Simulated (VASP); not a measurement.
Input of a VASP 6.6.1 run:

INCAR

```
  PREC = Accurate
  ENCUT = 520
  EDIFF = 1E-8
  ISMEAR = -1
  SIGMA = 0.05
  LREAL = F
  LASPH = T
  NELM = 150
  ALGO = Fast
  ISIF = 2
  LWAVE = F
  LCHARG = F
  ISPIN = 2
  MAGMOM = 3 1.5
  LORBIT = 11
  LMAXMIX = 4
  GGA = PE
  LEFG = T
  NBANDS = 20
```

File KPOINTS:

```
Automatic mesh
0
Gamma
  16 16 11
```

Contents of POSCAR:

```
FeNi
1.0
    2.5745319718      0.0000000000      0.0000000000
    0.0000000000      2.5745319718      0.0000000000
    0.0000000000      0.0000000000      3.6407317501
Fe Ni
1 1
Direct
    0.0000000000      0.0000000000      0.0000000000
    0.5000000000      0.5000000000      0.5000000000
```

Potentials or basis: VASP PAW PBE potentials, release 64 (Fe, Ni).

Run with:

```console
$ cat potpaw_PBE.64/Fe/POTCAR potpaw_PBE.64/Ni/POTCAR > POTCAR
$ mpirun -np 1 vasp_std > vasp.out
```

Task: Predict the net moment.

Result: 3.35 μB per cell.

Task: Predict the site moments.

Result: Fe +2.74; Ni +0.64 μB.

Electric field gradients, principal values (V/Å²):
| atom | least | middle | greatest (by size) |
| --- | --- | --- | --- |
| 1 Fe | -15.415 | -15.415 | 30.829 |
| 2 Ni | 3.050 | 3.050 | -6.101 |

Caveat: the cell stands under tension; without QUAD_EFG the Cq values of the log hold for a quadrupole moment of 1 mb, not for the nuclei.

The VASP run behind this (2 atoms in its input) needed 3 min on one MPI rank of AMD EPYC 9R45 (Zen 5). The host was shared with other jobs.
